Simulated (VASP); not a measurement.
Runs of VASP 6.6.1 on Nb. The structure is that of space group Im-3m (No. 229), or close to it. The cells are those of the table. 

```csv
cell,gap on the mesh (eV),pressure (GPa)
"a = 2.907 Å, angles 108.1, 108.1, 112.1°, 1 atom",none,-12.1
"a = 2.859 Å, angles 110.8, 110.8, 106.7°, 1 atom",none,(a)
"a = 2.810 Å, angles 109.5°, 1 atom",none,(b)
"a = 2.738 Å, angles 109.5°, 1 atom",none,22.3
"a = 3.026 Å, angles 109.5°, 1 atom",none,-24.9
```

Alike in all rows: task single point; level PBEsol; potentials or basis VASP PAW PBE potentials, release 64 (Nb_sv); no spin polarisation; k mesh 20 × 20 × 20; cutoff (eV) 500; smearing gaussian 0.15 eV.

Problem. Fill in the values left out.

Solution. (a) -4.5; (b) 4.3.

Caveats: the PAW data sets were made with another functional, which shifts forces and pressure a little; the cell stands under tension (at least some runs); the cell stands under pressure (at least some runs); the stress differs along the axes, from -9 to -3 GPa (at least some runs).

A k mesh can miss the band edges, and the runs leave out spin-orbit coupling on Nb.

A gap of «none» marks levels without a gap at the run's occupations.

Cost: 5 timed runs behind this (PBEsol single point) took 20 to 88 s of wall time each (median 30 s), on one MPI rank of Intel Xeon 8481C. Launch command: `mpirun -np 1 vasp_std > vasp.out`. The hosts were shared with other jobs.
